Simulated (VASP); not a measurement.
The system is CaSc.

```
Ca Sc
1.0
     4.00000    0.00000    0.00000
     0.00000    4.00000    0.00000
     0.00000    0.00000    4.00000
Ca Sc
1 1
Cartesian
  0.0000 0.0000 0.0000
  2.0000 2.0000 2.0000
```

* Program: VASP 6.6.1
* Task: relaxation of cell and atoms
* Functional: LDA
* Potentials or basis: VASP PAW LDA potentials, release 64 (Ca_sv, Sc_sv)
* Cutoff: 500 eV
* k mesh: 7 × 7 × 7
* Occupations: gaussian, width 0.05 eV
* Spin: no spin polarisation

At the start: pressure -3.2 GPa; volume 32.00 Å³/atom.

How do energy, volume and symmetry change on relaxing?

Over 3 steps the energy falls by 37.2 meV/atom and the volume is 28.62 Å³/atom (-10.6 %); space group Pm-3m (No. 221, to 0.1 Å) before and after.

Step by step:
```csv
step,energy change (eV),largest force (eV/Å),pressure (GPa),volume (Å³)
1,0.0000,0.0000,-3.24,64.00
2,-0.0727,0.0000,-0.58,58.19
3,-0.0745,0.0000,-0.03,57.24
```

Final structure:
```
Ca Sc
1.0
     3.85387    0.00000    0.00000
     0.00000    3.85387    0.00000
     0.00000    0.00000    3.85387
Ca Sc
1 1
Cartesian
  0.0000 0.0000 0.0000
  1.9269 1.9269 1.9269
```

The LDA cell relaxation behind this (2 atoms in its input) took 51 s of wall time on one MPI rank of Intel Xeon (Emerald Rapids). Launch command: `mpirun -np 1 vasp_std > vasp.out`. The host was shared with other jobs, which can slow a run.
